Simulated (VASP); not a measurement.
# VN (Fm-3m) in VASP: a series of runs, part 2 of 2

VASP 6.6.1. The steps go on from the part before.

**3. Single point, PBE**

This run uses another cell than the first one, of 8.71 Å³/atom.

INCAR

```
SYSTEM = VN
ALGO = Normal
EDIFF = 1E-6
ENCUT = 600
GGA = PE
GGA_COMPAT = .FALSE.
ISIF = 2
ISMEAR = 0
LASPH = .TRUE.
LCHARG = .FALSE.
LREAL = .FALSE.
LWAVE = .FALSE.
NBANDS = 16
NELM = 120
PREC = Accurate
SIGMA = 0.1
```

KPOINTS

```
k-points
0
G
  8 8 8
  0 0 0
```

POSCAR

```
VN
1.0
    0.0000000000      2.0578656449      2.0578656449
    2.0578656449      0.0000000000      2.0578656449
    2.0578656449      2.0578656449      0.0000000000
V N
1 1
Direct
    0.0000000000      0.0000000000      0.0000000000
    0.5000000000      0.5000000000      0.5000000000
```

Potentials or basis: VASP PAW PBE potentials, release 64 (V_sv, N).

The run is started by

```bash
$ cat potpaw_PBE.64/V_sv/POTCAR potpaw_PBE.64/N/POTCAR > POTCAR
$ mpirun -np 1 vasp_std > vasp.out
```

OUTCAR:

```text
SYSTEM = VN
   EDIFF = 1E-6
   ENCUT = 600
   GGA = PE
   ISIF = 2
   ISMEAR = 0
   LASPH = .TRUE.
   LREAL = .FALSE.
   NELM = 120
   PREC = Accurate

 ion  position               nearest neighbor table
   1  0.000  0.000  0.000-   2 2.06   2 2.06   2 2.06   2 2.06   2 2.06   2 2.06
   2  0.500  0.500  0.500-   1 2.06   1 2.06   1 2.06   1 2.06   1 2.06   1 2.06

  LATTYP: Found a face centered cubic cell.
 ALAT       =     4.1157312898

  Lattice vectors:

 A1 = (   0.0000000000,   2.0578656449,   2.0578656449)
 A2 = (   2.0578656449,   0.0000000000,   2.0578656449)
 A3 = (   2.0578656449,   2.0578656449,   0.0000000000)

Analysis of symmetry for initial positions (statically):
=====================================================================
 Subroutine PRICEL returns:
 Original cell was already a primitive cell.

 Routine SETGRP: Setting up the symmetry group for a
 face centered cubic supercell.

 Subroutine GETGRP returns: Found 48 space group operations
 (whereof 48 operations were pure point group operations)
 out of a pool of 48 trial point group operations.

The static configuration has the point symmetry O_h .

Analysis of symmetry for dynamics (positions and initial velocities):
=====================================================================
 Subroutine PRICEL returns:
 Original cell was already a primitive cell.

 Routine SETGRP: Setting up the symmetry group for a
 face centered cubic supercell.

 Subroutine GETGRP returns: Found 48 space group operations
 (whereof 48 operations were pure point group operations)
 out of a pool of 48 trial point group operations.

The dynamic configuration has the point symmetry O_h .

 Subroutine INISYM returns: Found 48 space group operations
 (whereof 48 operations are pure point group operations),
 and found     1 'primitive' translations

----------------------------------------------------------------------------------------

                                     Primitive cell

  volume of cell :      17.4293

  direct lattice vectors                    reciprocal lattice vectors
     0.000000000  2.057865645  2.057865645    -0.242970187  0.242970187  0.242970187
     2.057865645  0.000000000  2.057865645     0.242970187 -0.242970187  0.242970187
     2.057865645  2.057865645  0.000000000     0.242970187  0.242970187 -0.242970187

  length of vectors
     2.910261505  2.910261505  2.910261505     0.420836708  0.420836708  0.420836708

  position of ions in fractional coordinates (direct lattice)
     0.000000000  0.000000000  0.000000000
     0.500000000  0.500000000  0.500000000

  ion indices of the primitive-cell ions
   primitive index   ion index
                 1           1
                 2           2

----------------------------------------------------------------------------------------

 KPOINTS: k-points

Automatic generation of k-mesh.
 Grid dimensions read from file:
 generate k-points for:    8    8    8

 Generating k-lattice:

  Cartesian coordinates                     Fractional coordinates (reciprocal lattice)
    -0.030371273  0.030371273  0.030371273     0.125000000  0.000000000  0.000000000
     0.030371273 -0.030371273  0.030371273     0.000000000  0.125000000  0.000000000
     0.030371273  0.030371273 -0.030371273     0.000000000  0.000000000  0.125000000

  Length of vectors
     0.052604589  0.052604589  0.052604589

  Shift w.r.t. Gamma in fractional coordinates (k-lattice)
     0.000000000  0.000000000  0.000000000

 Subroutine IBZKPT returns following result:
 ===========================================

 Found     29 irreducible k-points:

 Following reciprocal coordinates:
            Coordinates               Weight
  0.000000  0.000000  0.000000      1.000000
  0.125000  0.000000  0.000000      8.000000
  0.250000  0.000000  0.000000      8.000000
  0.375000  0.000000  0.000000      8.000000
  0.500000  0.000000  0.000000      4.000000
  0.125000  0.125000  0.000000      6.000000
[... 16 lines left out ...]
  0.500000  0.250000  0.125000     48.000000
 -0.375000  0.250000  0.125000     24.000000
 [... further k-points ...]
   k-points           NKPTS =     29   k-points in BZ     NKDIM =     29   number of bands    NBANDS=     16
   number of dos      NEDOS =    301   number of ions     NIONS =      2
   total plane-waves  NPLWV =  13824
   dimension x,y,z NGX =    24 NGY =   24 NGZ =   24
   dimension x,y,z NGXF=    48 NGYF=   48 NGZF=   48
   ions per type =               1   1
   NGX,Y,Z   is equivalent  to a cutoff of  13.71, 13.71, 13.71 a.u.
   NGXF,Y,Z  is equivalent  to a cutoff of  27.42, 27.42, 27.42 a.u.
 SYSTEM =  VN
   PREC   = accura    normal or accurate (medium, high low for compatibility)
   ISTART =      0    job   : 0-new  1-cont  2-samecut
   ICHARG =      2    charge: 1-file 2-atom 10-const
   ISPIN  =      1    spin polarized calculation?
   LNONCOLLINEAR =      F non collinear calculations
   LSORBIT =      F    spin-orbit coupling
   LASPH  =      T    aspherical Exc in radial PAW
   ENCUT  =  600.0 eV  44.10 Ry    6.64 a.u.   5.81  5.81  5.81*2*pi/ulx,y,z
   NELM   =    120;   NELMIN=  2; NELMDL= -5     # of ELM steps
   EDIFF  = 0.1E-05   stopping-criterion for ELM
   LREAL  =      F    real-space projection
   EDIFFG = 0.1E-04   stopping-criterion for IOM
   NSW    =      0    number of steps for IOM
   IBRION =     -1    ionic relax: 0-MD 1-quasi-New 2-CG
   NFREE  =      0    steps in history (QN), initial steepest desc. (CG)
   ISIF   =      2    stress and relaxation
   ISYM   =      2    0-nonsym 1-usesym 2-fastsym
   POTIM  = 0.5000    time-step for ionic-motion
   TEBEG  =    0.0;   TEEND  =   0.0 temperature during run
   PSTRESS=    0.0 pullay stress
   NELECT =      18.0000    total number of electrons
   NUPDOWN=      -1.0000    fix difference up-down
   EMIN   =  10.00;   EMAX   =-10.00  energy-range for DOS
   EFERMI =   0.00;   METHOD = LEGACY
   ISMEAR =     0;   SIGMA  =   0.10  broadening in eV -4-tet -1-fermi 0-gaus
   EFERMI_NEDOS =   21; number of points for ismear=-14 and -15
   IALGO  =     38    algorithm
   IMIX   =      4    mixing-type and parameters
     AMIX     =   0.40;   BMIX     =  1.00
     AMIX_MAG =   1.60;   BMIX_MAG =  1.00
  volume/ion in A,a.u.               =       8.71        58.81
  Fermi-wavevector in a.u.,A,eV,Ry     =   1.654774  3.127069 37.256514  2.738277
  Thomas-Fermi vector in A             =   2.742984
   LORBIT       =      0    0 simple, 1 ext, 2 COOP (PROOUT), +10 PAW based schemes
   GGA     = PE    functional components
   LHFCALC =     F    Hartree Fock is set to
   AEXX    =    0.0000 exact exchange contribution
   IVDW    =     0    specifies the selected vdW correction
   LEPSILON=     F    determine dielectric tensor
   LRPA    =     F    only Hartree local field effects (RPA)
 non-spin polarized calculation
 Gauss-broadening in eV      SIGMA  =   0.10
  energy-cutoff  :      600.00
  volume of cell :       17.43
 maximum number of plane-waves:       604
   NGX = 11   NGY = 11   NGZ = 11

 number of electron      18.0000005 magnetization

 Free energy of the ion-electron system (eV)
  ---------------------------------------------------
  ext. energy  EPLUGINS =         0.00000000
  ---------------------------------------------------
  free energy    TOTEN  =       -19.30466596 eV

  energy without entropy =      -19.29185473  energy(sigma->0) =      -19.29826035

 E-fermi :  12.0721     XC(G=0): -13.6285

 val. band max:       12.0324106423   @ k =   0.2500   0.0000   0.0000
 cond. band min:      12.0876524410   @ k =  -0.3750   0.2500   0.0000
 fundamental gap:      0.0552417988
 Fermi energy:        12.0721243047

 k-point     1 :       0.0000    0.0000    0.0000
  band No.  band energies     occupation
      1     -53.4029      2.00000
      2     -27.0348      2.00000
      3     -27.0348      2.00000
      4     -27.0348      2.00000
      5      -5.9692      2.00000
      6       9.7961      2.00000
[... 8 lines left out ...]
     15      26.0691      0.00000
     16      31.9429      0.00000

 k-point     2 :       0.1250    0.0000    0.0000
  band No.  band energies     occupation
      1     -53.3921      2.00000
      2     -27.1103      2.00000
      3     -27.0418      2.00000
      4     -27.0418      2.00000
      5      -5.6537      2.00000
      6       8.1801      2.00000
[... 8 lines left out ...]
     15      25.8907      0.00000
     16      31.5169      0.00000
[... 387 lines left out ...]
      5      -3.7592      2.00000
      6       4.3741      2.00000
[... 8 lines left out ...]
     15      24.7617      0.00000
     16      26.1654      0.00000

 k-point    24 :      -0.3750    0.2500    0.1250
  band No.  band energies     occupation
      1     -53.3161      2.00000
      2     -27.4550      2.00000
      3     -27.2073      2.00000
      4     -27.1242      2.00000
      5      -3.4752      2.00000
      6       4.0911      2.00000
[... 8 lines left out ...]
     15      25.0922      0.00000
     16      25.9421      0.00000

 [... further k-points ...]
[... 5 lines left out ...]
  --------------------------------------------------------------------------------------
  -------------------------------------------------------------------------------------
  Total        0.0863469      0.0863469      0.0863469      0.0000000     -0.0000000      0.0000000
  in kB        7.9373634      7.9373634      7.9373634      0.0000000     -0.0000000      0.0000000
  external PRESSURE =       7.9373634 kB  Pullay stress =       0.0000000 kB

 VOLUME and BASIS-vectors are now :
 -----------------------------------------------------------------------------
  energy-cutoff  :      600.00
  volume of cell :       17.43
      direct lattice vectors                 reciprocal lattice vectors
     0.000000000  2.057865645  2.057865645    -0.242970187  0.242970187  0.242970187
     2.057865645  0.000000000  2.057865645     0.242970187 -0.242970187  0.242970187
     2.057865645  2.057865645  0.000000000     0.242970187  0.242970187 -0.242970187

 POSITION                                       TOTAL-FORCE (eV/Angst)
 -----------------------------------------------------------------------------------
      0.00000      0.00000      0.00000        -0.000000     -0.000000     -0.000000
      2.05787      2.05787      2.05787         0.000000      0.000000      0.000000
 -----------------------------------------------------------------------------------
    total drift:                                0.000000     -0.000000     -0.000000

  FREE ENERGIE OF THE ION-ELECTRON SYSTEM (eV)
  ---------------------------------------------------
  free  energy   TOTEN  =       -19.3046659643 eV

  energy  without entropy=      -19.2918547346  energy(sigma->0) =      -19.29826035
```

OSZICAR:

```text
N       E                     dE             d eps       ncg     rms          rms(c)
DAV:   1     0.151807294854E+03    0.15181E+03   -0.10613E+04   936   0.142E+03
DAV:   2    -0.194180418443E+02   -0.17123E+03   -0.16369E+03  1080   0.392E+02
DAV:   3    -0.245991393293E+02   -0.51811E+01   -0.51515E+01   976   0.742E+01
DAV:   4    -0.246270469408E+02   -0.27908E-01   -0.27904E-01  1200   0.600E+00
DAV:   5    -0.246272451328E+02   -0.19819E-03   -0.19819E-03   952   0.493E-01    0.295E+01
DAV:   6    -0.204331220797E+02    0.41941E+01   -0.22179E+01  1160   0.598E+01    0.956E+00
DAV:   7    -0.194533407805E+02    0.97978E+00   -0.65203E+00  1064   0.294E+01    0.934E+00
DAV:   8    -0.193442565308E+02    0.10908E+00   -0.81534E-01   936   0.119E+01    0.175E+00
DAV:   9    -0.193051036847E+02    0.39153E-01   -0.91411E-02  1000   0.410E+00    0.297E-01
DAV:  10    -0.193048466979E+02    0.25699E-03   -0.65853E-03   960   0.873E-01    0.306E-01
DAV:  11    -0.193046662683E+02    0.18043E-03   -0.63123E-04   952   0.289E-01    0.890E-02
DAV:  12    -0.193046667604E+02   -0.49204E-06   -0.51519E-05   992   0.730E-02    0.201E-02
DAV:  13    -0.193046659643E+02    0.79606E-06   -0.20301E-06   952   0.152E-02
   1 F= -.19304666E+02 E0= -.19298260E+02  d E =-.128112E-01
```

stdout:

```text
POSCAR found type information on POSCAR V N
 POSCAR found :  2 types and       2 ions
 scaLAPACK will be used
 LDA part: xc-table for (Slater+PW92), standard interpolation
 POSCAR, INCAR and KPOINTS ok, starting setup
 FFT: planning ... GRIDC
 FFT: planning ... GRID_SOFT
 FFT: planning ... GRID
 WAVECAR not read
 entering main loop
```

Run time: 12 s. Hardware: 1 thread of Intel Xeon 8259CL, shared host; peak memory 0.14 GiB.

What came out:

* Free energy: -19.3047 eV
* Pressure: 0.8 GPa
* Band gap on the k mesh: zero (bands 9 and 10 overlap by 2.14 eV)

Levels at points of the mesh, in eV from the Fermi level:
```csv
k point,band 5,band 6,band 7,band 8,band 9,band 10,band 11,band 12,band 13,band 14
"(0.00, 0.00, 0.00)",-18.04,-2.28,-2.28,-2.28,-1.58,-1.58,-1.58,-0.51,-0.51,5.98
"(0.50, 0.00, 0.00)",-15.31,-8.97,-6.15,-6.15,0.55,0.55,1.43,4.98,4.98,6.22
"(0.50, 0.50, 0.00)",-16.24,-6.72,-3.88,-3.71,-3.71,0.47,1.18,1.18,2.67,10.42
```

Caveat: the run has no spin polarisation. With open d or f shells a metallic result of PBE can be an artefact of self-interaction; +U or a hybrid may open a gap.

**4. Relaxation of cell and atoms, PBE**

INCAR

```
PREC = Accurate
ENCUT = 600
EDIFF = 1E-7
ISMEAR = 0
SIGMA = 0.1
LREAL = F
LASPH = T
NELM = 120
ALGO = Normal
ISIF = 3
LWAVE = F
LCHARG = F
GGA = PE
IBRION = 2
NSW = 100
EDIFFG = -0.05
GGA_COMPAT = F
NELMIN = 4
```

KPOINTS

```
regular mesh
0
Gamma
  8 8 8
```

POSCAR

```
VN
1.0
    0.0000000000      2.0400000000      2.0400000000
    2.0400000000      0.0000000000      2.0400000000
    2.0400000000      2.0400000000      0.0000000000
V N
1 1
Direct
    0.0000000000      0.0000000000      0.0000000000
    0.5000000000      0.5000000000      0.5000000000
```

Potentials or basis: VASP PAW PBE potentials, release 64 (V_sv, N).

The run is started by

```bash
$ cat potpaw_PBE.64/V_sv/POTCAR potpaw_PBE.64/N/POTCAR > POTCAR
$ mpirun -np 1 vasp_std > vasp.out
```

OUTCAR:

```text
PREC = Accurate
   ENCUT = 600
   EDIFF = 1E-7
   ISMEAR = 0
   LREAL = F
   LASPH = T
   NELM = 120
   ISIF = 3
   GGA = PE
   IBRION = 2
   NSW = 100
   EDIFFG = -0.05
   NELMIN = 4

 ion  position               nearest neighbor table
   1  0.000  0.000  0.000-   2 2.04   2 2.04   2 2.04   2 2.04   2 2.04   2 2.04
   2  0.500  0.500  0.500-   1 2.04   1 2.04   1 2.04   1 2.04   1 2.04   1 2.04

  LATTYP: Found a face centered cubic cell.
 ALAT       =     4.0800000000

  Lattice vectors:

 A1 = (   0.0000000000,   2.0400000000,   2.0400000000)
 A2 = (   2.0400000000,   0.0000000000,   2.0400000000)
 A3 = (   2.0400000000,   2.0400000000,   0.0000000000)

Analysis of symmetry for initial positions (statically):
=====================================================================
 Subroutine PRICEL returns:
[... 259 lines left out ...]
 Fermi energy:        12.0217816135

 k-point     1 :       0.0000    0.0000    0.0000
  band No.  band energies     occupation
      1     -53.4528      2.00000
      2     -27.0862      2.00000
      3     -27.0862      2.00000
      4     -27.0862      2.00000
      5      -5.9926      2.00000
      6       9.7544      2.00000
      7       9.7544      2.00000
      8       9.7544      2.00000
      9      10.4452      2.00000
     10      10.4452      2.00000
     11      10.4452      2.00000
     12      11.5098      2.00000
     13      11.5098      2.00000
[... 354 lines left out ...]
  band No.  band energies     occupation
      1     -53.3672      2.00000
      2     -27.5013      2.00000
      3     -27.2568      2.00000
      4     -27.1746      2.00000
      5      -3.5091      2.00000
      6       4.0642      2.00000
      7       5.8412      2.00000
      8       6.2424      2.00000
      9      12.1003      0.26654
     10      12.3847      0.00000
     11      13.2311      0.00000
     12      15.3861      0.00000
     13      16.0317      0.00000

 [... further k-points ...]
[... 5 lines left out ...]
  --------------------------------------------------------------------------------------
  -------------------------------------------------------------------------------------
  Total       -0.0140242     -0.0140242     -0.0140242      0.0000000      0.0000000      0.0000000
  in kB       -1.2850171     -1.2850171     -1.2850171      0.0000000      0.0000000      0.0000000
  external PRESSURE =      -1.2850171 kB  Pullay stress =       0.0000000 kB
[... 17 lines left out ...]
  FREE ENERGIE OF THE ION-ELECTRON SYSTEM (eV)
  ---------------------------------------------------
  free  energy   TOTEN  =       -19.3038770155 eV

  energy  without entropy=      -19.2910395996  energy(sigma->0) =      -19.29745831

 reached required accuracy - stopping structural energy minimisation
```

Run time: 42 s. Hardware: 1 thread of Intel Xeon 8259CL, shared host; peak memory 0.14 GiB.

Results:

* Free energy: -19.3039 eV
* Relaxed volume: 8.74 Å³/atom
* Relaxed cell: a = 2.913 Å, b = 2.913 Å, c = 2.913 Å, α = 60.00°, β = 60.00°, γ = 60.00°
* Space group after relaxing (to 0.1 Å): Fm-3m (No. 225)
* Energy gained by relaxing: 7.4 meV/atom
* Ionic steps: 3
* Pressure after relaxing: -0.1 GPa

The path:
```tsv
step	energy change (eV)	largest force (eV/Å)	pressure (GPa)	volume (Å³)
1	0.0000	0.0000	9.68	16.98
2	0.0177	0.0000	-12.62	18.27
3	-0.0147	0.0000	-0.13	17.49
```

Final structure:
```cif
data_structure
_symmetry_space_group_name_H-M 'P 1'
_symmetry_Int_Tables_number 1
_cell_length_a 2.9134
_cell_length_b 2.9134
_cell_length_c 2.9134
_cell_angle_alpha 60.000
_cell_angle_beta 60.000
_cell_angle_gamma 60.000
_cell_volume 17.49
loop_
_atom_site_label
_atom_site_type_symbol
_atom_site_fract_x
_atom_site_fract_y
_atom_site_fract_z
_atom_site_occupancy
V1 V 0.00000 0.00000 0.00000 1
N1 N 0.50000 0.50000 0.50000 1
```

Levels at points of the mesh, in eV from the Fermi level:
```csv
k point,band 6,band 7,band 8,band 9,band 10,band 11,band 12,band 13
"(0.00, 0.00, 0.00)",-2.27,-2.27,-2.27,-1.58,-1.58,-1.58,-0.51,-0.51
"(0.50, 0.00, 0.00)",-8.94,-6.13,-6.13,0.55,0.55,1.42,4.96,4.96
"(0.50, 0.50, 0.00)",-6.71,-3.86,-3.70,-3.70,0.46,1.17,1.17,2.65
```

Caveat: the highest band is partly filled, so the run has too few bands; the run has no spin polarisation.

**5. The runs side by side**

```csv
task,cell,gap on the mesh (eV),pressure (GPa)
single point,"a = 2.885 Å, angles 60.0°, 2 atoms",none,9.6
single point,"a = 2.910 Å, angles 60.0°, 2 atoms",none,0.8
relaxation of cell and atoms,"relaxed from a = 2.885 Å, angles 60.0°, 2 atoms",-,-0.1
```

Alike in all rows: level PBE; potentials or basis VASP PAW PBE potentials, release 64 (V_sv, N); no spin polarisation; k mesh 8 × 8 × 8; cutoff (eV) 600; smearing gaussian 0.1 eV.

Caveats: the run has no spin polarisation; the cell stands under pressure (at least some runs); the highest band is partly filled, so the run has too few bands (at least some runs).

Total energies depend on the potentials used, so only differences within one code and one set of settings carry meaning.
